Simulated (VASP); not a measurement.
# AlPCl2 in VASP: a series of runs

Runs on AlPCl2. Level: PBE+D3(BJ). Tasks: single point.

All numbers are computed with VASP 6.6.1; they aren't measurements. Logs are shortened: lines on timing, memory, paths and dates and some standing lists are left out, and cuts for length are marked.

### Step 1. The cell of the first run

The cell holds a slab with vacuum, 4 atoms: a = 3.982 Å, b = 3.982 Å, c = 33.960 Å, α = 90.00°, β = 90.00°, γ = 120.00°.

### Step 2. Single point, PBE+D3(BJ)

INCAR reads:

```
SYSTEM = AlPCl2
  PREC = Accurate
  ENCUT = 400
  EDIFF = 1E-6
  ISMEAR = 0
  SIGMA = 0.02
  LREAL = .False.
  LASPH = .True.
  NELM = 120
  ALGO = Normal
  ISIF = 2
  LWAVE = .False.
  LCHARG = .True.
  LDIPOL = .True.
  IDIPOL = 3
  DIPOL = 0.5 0.5 0.472
  GGA = PE
  IVDW = 12
  LELF = .True.
  LVHAR = .True.
  LVACPOTAV = .True.
  NBANDS = 19
  GGA_COMPAT = .False.
  NELMDL = -8
```

KPOINTS reads:

```
Automatic mesh
0
Gamma
  9 9 1
  0 0 0
```

POSCAR reads:

```
AlPCl2
1.0
    3.9820000000      0.0000000000      0.0000000000
   -1.9910000000      3.4485131579      0.0000000000
    0.0000000000      0.0000000000     33.9600000000
Al P Cl
1 1 2
Direct
    0.3333333333      0.6666666667      0.4829056052
    0.6666666667      0.3333333333      0.4610860507
    0.3333333333      0.6666666667      0.5425344344
    0.6666666667      0.3333333333      0.4021928560
```

Potentials or basis: VASP PAW PBE potentials, release 64 (Al, P, Cl).

Launch:

```sh
$ cat potpaw_PBE.64/Al/POTCAR potpaw_PBE.64/P/POTCAR potpaw_PBE.64/Cl/POTCAR > POTCAR
$ mpirun -np 1 vasp_std > vasp.out
```

OUTCAR:

```text
SYSTEM = AlPCl2
   PREC = Accurate
   ENCUT = 400
   EDIFF = 1E-6
   ISMEAR = 0
   LREAL = .False.
   LASPH = .True.
   NELM = 120
   ISIF = 2
   GGA = PE
   IVDW = 12
   NELMDL = -8
 IVDW          = 12

 ion  position               nearest neighbor table
   1  0.333  0.667  0.483-   3 2.02   2 2.42   2 2.42   2 2.42
   2  0.667  0.333  0.461-   4 2.00   1 2.42   1 2.42   1 2.42
   3  0.333  0.667  0.543-   1 2.02
   4  0.667  0.333  0.402-   2 2.00

  LATTYP: Found a hexagonal cell.
 ALAT       =     3.9820000000
 C/A-ratio  =     8.5283776996

  Lattice vectors:

 A1 = (   3.9820000000,   0.0000000000,   0.0000000000)
 A2 = (  -1.9910000000,   3.4485131579,   0.0000000000)
 A3 = (   0.0000000000,   0.0000000000,  33.9600000000)

Analysis of symmetry for initial positions (statically):
=====================================================================
 Subroutine PRICEL returns:
 Original cell was already a primitive cell.

 Routine SETGRP: Setting up the symmetry group for a
 hexagonal supercell.

 Subroutine GETGRP returns: Found  6 space group operations
 (whereof  6 operations were pure point group operations)
 out of a pool of 24 trial point group operations.

The static configuration has the point symmetry C_3v.

Analysis of symmetry for dynamics (positions and initial velocities):
=====================================================================
 Subroutine PRICEL returns:
 Original cell was already a primitive cell.

 Routine SETGRP: Setting up the symmetry group for a
 hexagonal supercell.

 Subroutine GETGRP returns: Found  6 space group operations
 (whereof  6 operations were pure point group operations)
 out of a pool of 24 trial point group operations.

The dynamic configuration has the point symmetry C_3v.

 Subroutine INISYM returns: Found  6 space group operations
 (whereof  6 operations are pure point group operations),
 and found     1 'primitive' translations

----------------------------------------------------------------------------------------

                                     Primitive cell

  volume of cell :     466.3380

  direct lattice vectors                    reciprocal lattice vectors
     3.982000000  0.000000000  0.000000000     0.251130085  0.144990022  0.000000000
    -1.991000000  3.448513158  0.000000000     0.000000000  0.289980045  0.000000000
     0.000000000  0.000000000 33.960000000     0.000000000  0.000000000  0.029446408

  length of vectors
     3.982000000  3.982000000 33.960000000     0.289980045  0.289980045  0.029446408

  position of ions in fractional coordinates (direct lattice)
     0.333333333  0.666666667  0.482905605
     0.666666667  0.333333333  0.461086051
     0.333333333  0.666666667  0.542534434
     0.666666667  0.333333333  0.402192856

  ion indices of the primitive-cell ions
   primitive index   ion index
                 1           1
                 2           2
                 3           3
                 4           4

----------------------------------------------------------------------------------------

 KPOINTS: Automatic mesh

Automatic generation of k-mesh.
 Grid dimensions read from file:
 generate k-points for:    9    9    1

 Generating k-lattice:

  Cartesian coordinates                     Fractional coordinates (reciprocal lattice)
     0.027903343  0.016110002  0.000000000     0.111111111  0.000000000  0.000000000
     0.000000000  0.032220005  0.000000000     0.000000000  0.111111111  0.000000000
     0.000000000  0.000000000  0.029446408     0.000000000  0.000000000  1.000000000

  Length of vectors
     0.032220005  0.032220005  0.029446408

  Shift w.r.t. Gamma in fractional coordinates (k-lattice)
     0.000000000  0.000000000  0.000000000

 Subroutine IBZKPT returns following result:
 ===========================================

 Found     12 irreducible k-points:

 Following reciprocal coordinates:
            Coordinates               Weight
  0.000000  0.000000  0.000000      1.000000
  0.111111  0.000000  0.000000      6.000000
  0.222222  0.000000  0.000000      6.000000
  0.333333  0.000000  0.000000      6.000000
  0.444444  0.000000  0.000000      6.000000
  0.111111  0.111111  0.000000      6.000000
  0.222222  0.111111  0.000000     12.000000
  0.333333  0.111111  0.000000     12.000000
  0.444444  0.111111  0.000000      6.000000
  0.222222  0.222222  0.000000      6.000000
  0.333333  0.222222  0.000000     12.000000
  0.333333  0.333333  0.000000      2.000000
   k-points           NKPTS =     12   k-points in BZ     NKDIM =     12   number of bands    NBANDS=     19
   number of dos      NEDOS =    301   number of ions     NIONS =      4
   total plane-waves  NPLWV = 175616
   dimension x,y,z NGX =    28 NGY =   28 NGZ =  224
   dimension x,y,z NGXF=    56 NGYF=   56 NGZF=  448
   ions per type =               1   1   2
   NGX,Y,Z   is equivalent  to a cutoff of  11.69, 11.69, 10.97 a.u.
   NGXF,Y,Z  is equivalent  to a cutoff of  23.38, 23.38, 21.93 a.u.
 SYSTEM =  AlPCl2
   PREC   = accura    normal or accurate (medium, high low for compatibility)
   ISTART =      0    job   : 0-new  1-cont  2-samecut
   ICHARG =      2    charge: 1-file 2-atom 10-const
   ISPIN  =      1    spin polarized calculation?
   LNONCOLLINEAR =      F non collinear calculations
   LSORBIT =      F    spin-orbit coupling
   LASPH  =      T    aspherical Exc in radial PAW
   ENCUT  =  400.0 eV  29.40 Ry    5.42 a.u.   6.49  6.49 55.38*2*pi/ulx,y,z
   NELM   =    120;   NELMIN=  2; NELMDL= -8     # of ELM steps
   EDIFF  = 0.1E-05   stopping-criterion for ELM
   LREAL  =      F    real-space projection
   EDIFFG = 0.1E-04   stopping-criterion for IOM
   NSW    =      0    number of steps for IOM
   IBRION =     -1    ionic relax: 0-MD 1-quasi-New 2-CG
   NFREE  =      0    steps in history (QN), initial steepest desc. (CG)
   ISIF   =      2    stress and relaxation
   ISYM   =      2    0-nonsym 1-usesym 2-fastsym
   POTIM  = 0.5000    time-step for ionic-motion
   TEBEG  =    0.0;   TEEND  =   0.0 temperature during run
   PSTRESS=    0.0 pullay stress
   NELECT =      22.0000    total number of electrons
   NUPDOWN=      -1.0000    fix difference up-down
   EMIN   =  10.00;   EMAX   =-10.00  energy-range for DOS
   EFERMI =   0.00;   METHOD = LEGACY
   ISMEAR =     0;   SIGMA  =   0.02  broadening in eV -4-tet -1-fermi 0-gaus
   EFERMI_NEDOS =   21; number of points for ismear=-14 and -15
   IALGO  =     38    algorithm
   IMIX   =      4    mixing-type and parameters
     AMIX     =   0.40;   BMIX     =  1.00
     AMIX_MAG =   1.60;   BMIX_MAG =  1.00
  volume/ion in A,a.u.               =     116.58       786.75
  Fermi-wavevector in a.u.,A,eV,Ry     =   0.591537  1.117843  4.760901  0.349916
  Thomas-Fermi vector in A             =   1.640004
   LORBIT       =      0    0 simple, 1 ext, 2 COOP (PROOUT), +10 PAW based schemes
   GGA     = PE    functional components
   LHFCALC =     F    Hartree Fock is set to
   AEXX    =    0.0000 exact exchange contribution
   IVDW    =    12    specifies the selected vdW correction
   LEPSILON=     F    determine dielectric tensor
   LRPA    =     F    only Hartree local field effects (RPA)
 non-spin polarized calculation
 Gauss-broadening in eV      SIGMA  =   0.02
  energy-cutoff  :      400.00
  volume of cell :      466.34
 maximum number of plane-waves:      8541
 NGX is ok and might be reduce to    28
   NGX = 13   NGY = 13   NGZ =111

 dipolmoment           0.000000      0.000000     -0.000001 electrons x Angstroem

 number of electron      21.9999998 magnetization

 dipolmoment           0.000000      0.000000      0.093019 electrons x Angstroem

 Free energy of the ion-electron system (eV)
  ---------------------------------------------------
  ext. energy  EPLUGINS =         0.00000000
  ---------------------------------------------------
  free energy    TOTEN  =       -16.01694498 eV

  energy without entropy =      -16.01694498  energy(sigma->0) =      -16.01694498

 E-fermi :  -4.4607     XC(G=0):  -2.0449

 val. band max:       -4.5757853920   @ k =   0.0000   0.0000   0.0000
 cond. band min:      -2.7216373140   @ k =   0.0000   0.0000   0.0000
 fundamental gap:      1.8541480780
 Fermi energy:        -4.4606649944

 k-point     1 :       0.0000    0.0000    0.0000
  band No.  band energies     occupation
      1     -20.7594      2.00000
      2     -18.9798      2.00000
      3     -14.8453      2.00000
      4     -10.0968      2.00000
      5      -7.8854      2.00000
      6      -7.6201      2.00000
[... 11 lines left out ...]
     18       1.8253      0.00000
     19       1.9179      0.00000

 k-point     2 :       0.1111    0.0000    0.0000
  band No.  band energies     occupation
      1     -20.7399      2.00000
      2     -18.9597      2.00000
      3     -14.7740      2.00000
      4     -10.0751      2.00000
      5      -7.9309      2.00000
      6      -7.8532      2.00000
[... 11 lines left out ...]
     18       1.9166      0.00000
     19       2.0966      0.00000

 k-point     3 :       0.2222    0.0000    0.0000
  band No.  band energies     occupation
      1     -20.6900      2.00000
      2     -18.9080      2.00000
      3     -14.5764      2.00000
      4     -10.0321      2.00000
      5      -8.4927      2.00000
      6      -7.9849      2.00000
[... 11 lines left out ...]
     18       2.0271      0.00000
     19       2.5789      0.00000

 k-point     4 :       0.3333    0.0000    0.0000
  band No.  band energies     occupation
      1     -20.6321      2.00000
      2     -18.8479      2.00000
      3     -14.3118      2.00000
      4     -10.0498      2.00000
      5      -9.0965      2.00000
      6      -8.1355      2.00000
[... 11 lines left out ...]
     18       2.7254      0.00000
     19       3.1917      0.00000

 k-point     5 :       0.4444    0.0000    0.0000
  band No.  band energies     occupation
      1     -20.5936      2.00000
      2     -18.8078      2.00000
      3     -14.1048      2.00000
      4     -10.1910      2.00000
      5      -9.3659      2.00000
      6      -8.2663      2.00000
[... 11 lines left out ...]
     18       3.7711      0.00000
     19       3.9524      0.00000

 k-point     6 :       0.1111    0.1111    0.0000
  band No.  band energies     occupation
      1     -20.7052      2.00000
      2     -18.9237      2.00000
      3     -14.6392      2.00000
      4     -10.0417      2.00000
      5      -8.2772      2.00000
      6      -7.9799      2.00000
[... 11 lines left out ...]
     18       2.0021      0.00000
     19       2.4268      0.00000

 k-point     7 :       0.2222    0.1111    0.0000
  band No.  band energies     occupation
      1     -20.6512      2.00000
      2     -18.8677      2.00000
      3     -14.4050      2.00000
      4     -10.0186      2.00000
      5      -8.8330      2.00000
      6      -8.1552      2.00000
[... 11 lines left out ...]
     18       2.4976      0.00000
     19       2.9874      0.00000

 k-point     8 :       0.3333    0.1111    0.0000
  band No.  band energies     occupation
      1     -20.6028      2.00000
      2     -18.8174      2.00000
      3     -14.1599      2.00000
      4     -10.0901      2.00000
      5      -9.2508      2.00000
      6      -8.3145      2.00000
[... 11 lines left out ...]
     18       3.3244      0.00000
     19       3.6003      0.00000

 k-point     9 :       0.4444    0.1111    0.0000
  band No.  band energies     occupation
      1     -20.5835      2.00000
      2     -18.7972      2.00000
      3     -14.0486      2.00000
      4     -10.1769      2.00000
      5      -9.3675      2.00000
      6      -8.3716      2.00000
[... 11 lines left out ...]
     18       3.7871      0.00000
     19       4.2448      0.00000

 k-point    10 :       0.2222    0.2222    0.0000
  band No.  band energies     occupation
      1     -20.6065      2.00000
      2     -18.8212      2.00000
      3     -14.1828      2.00000
      4     -10.0303      2.00000
      5      -9.1017      2.00000
      6      -8.4963      2.00000
[... 11 lines left out ...]
     18       3.1830      0.00000
     19       3.7001      0.00000

 k-point    11 :       0.3333    0.2222    0.0000
  band No.  band energies     occupation
      1     -20.5770      2.00000
      2     -18.7905      2.00000
      3     -14.0165      2.00000
      4     -10.0583      2.00000
      5      -9.2798      2.00000
      6      -8.7162      2.00000
[... 11 lines left out ...]
     18       4.0083      0.00000
     19       4.2448      0.00000

 k-point    12 :       0.3333    0.3333    0.0000
  band No.  band energies     occupation
      1     -20.5668      2.00000
      2     -18.7799      2.00000
      3     -13.9571      2.00000
      4      -9.9947      2.00000
      5      -9.2671      2.00000
      6      -8.9712      2.00000
[... 11 lines left out ...]
     18       4.1169      0.00000
     19       4.2674      0.00000

------------------------ aborting loop because EDIFF is reached ----------------------------------------

 Edisp (eV)   -0.66353

 E8    (eV) :    -0.2674

  FORCE on cell =-STRESS in cart. coord.  units (eV):
  Direction    XX          YY          ZZ          XY          YZ          ZX
  --------------------------------------------------------------------------------------
  -------------------------------------------------------------------------------------
  Total      -0.75056    -0.75056     5.81938     0.00000     0.00000     0.00000
  in kB      -2.57866    -2.57866    19.99338     0.00000     0.00000     0.00000
  external pressure =        4.95 kB  Pullay stress =        0.00 kB

 VOLUME and BASIS-vectors are now :
 -----------------------------------------------------------------------------
  energy-cutoff  :      400.00
  volume of cell :      466.34
      direct lattice vectors                 reciprocal lattice vectors
     3.982000000  0.000000000  0.000000000     0.251130085  0.144990022  0.000000000
    -1.991000000  3.448513158  0.000000000     0.000000000  0.289980045  0.000000000
     0.000000000  0.000000000 33.960000000     0.000000000  0.000000000  0.029446408

 POSITION                                       TOTAL-FORCE (eV/Angst)
 -----------------------------------------------------------------------------------
     -0.00000      2.29901     16.39947        -0.000000     -0.000000     -1.123289
      1.99100      1.14950     15.65848         0.000000      0.000000      1.053062
     -0.00000      2.29901     18.42447        -0.000000     -0.000000      1.433956
      1.99100      1.14950     13.65847         0.000000      0.000000     -1.363729
 -----------------------------------------------------------------------------------
    total drift:                                0.000000     -0.000000      0.000495

  FREE ENERGIE OF THE ION-ELECTRON SYSTEM (eV)
  ---------------------------------------------------
  free  energy   TOTEN  =       -16.6804747855 eV

  energy  without entropy=      -16.6804747855  energy(sigma->0) =      -16.68047479

 vacuum level on the upper side and lower side of the slab         2.363         1.137
```

Run time: 2.8 min. Hardware: 1 thread of Intel Xeon 8481C, shared host; peak memory 0.47 GiB.

Results:

* Free energy: -16.6805 eV
* Largest force: 1.434 eV/Å
* Band gap on the k mesh: 1.85 eV
* Dispersion energy per atom: -0.166 eV

Forces in eV/Å, atoms in the order of the input:
```
Al   0.000  0.000 -1.123
P    0.000  0.000  1.053
Cl   0.000  0.000  1.434
Cl   0.000  0.000 -1.364
```

### Step 3. Single point, PBE+D3(BJ)

This run uses another cell than the first one.

INCAR reads:

```
PREC     = Accurate       # precision mode
ENCUT    = 400            # plane-wave cutoff, eV
EDIFF    = 1E-6           # SCF threshold, eV
ISMEAR   = 0              # smearing method
SIGMA    = 0.02           # smearing width, eV
LREAL    = F              # projectors in reciprocal space
LASPH    = T              # aspherical terms in the spheres
NELM     = 120            # most SCF steps
ALGO     = Normal         # electronic algorithm
ISIF     = 2              # what is computed and relaxed
LWAVE    = F              # write WAVECAR
LCHARG   = F              # write CHGCAR
LDIPOL   = T            
IDIPOL   = 3            
DIPOL    = 0.5 0.5 0.472
GGA      = PE             # functional
IVDW     = 12             # dispersion correction
NBANDS   = 19             # bands
GGA_COMPAT= F            
NELMDL   = -8
```

KPOINTS reads:

```
regular mesh
0
Gamma
  9 9 1
```

POSCAR reads:

```
AlPCl2
1.0
    3.9300000000      0.0000000000      0.0000000000
   -1.9650000000      3.4034798369      0.0000000000
    0.0000000000      0.0000000000     33.9600000000
Al P Cl
1 1 2
Direct
    0.3333333333      0.6666666667      0.4836620782
    0.6666666667      0.3333333333      0.4602767898
    0.3333333333      0.6666666667      0.5475697700
    0.6666666667      0.3333333333      0.3971575203
```

Potentials or basis: VASP PAW PBE potentials, release 64 (Al, P, Cl).

Launch:

```sh
$ cat potpaw_PBE.64/Al/POTCAR potpaw_PBE.64/P/POTCAR potpaw_PBE.64/Cl/POTCAR > POTCAR
$ mpirun -np 1 vasp_std > vasp.out
```

Run time: 4.2 min. Hardware: 1 thread of Intel Xeon 8481C, shared host; peak memory 0.47 GiB.

Results (log left out):

* Free energy: -16.6896 eV
* Largest force: 1.150 eV/Å
* Band gap on the k mesh: 1.82 eV
* Dispersion energy per atom: -0.165 eV

Forces in eV/Å, atoms in the order of the input:
```
Al   0.000  0.000  0.705
P    0.000  0.000 -0.754
Cl   0.000  0.000 -1.101
Cl   0.000  0.000  1.150
```

Levels at points of the mesh, in eV from the valence-band top:
| k point | band 9 | band 10 | band 11 | band 12 | band 13 | band 14 |
| --- | --- | --- | --- | --- | --- | --- |
| (0.00, 0.00, 0.00) | -0.89 | 0.00 | 0.00 | 1.82 | 3.13 | 4.99 |
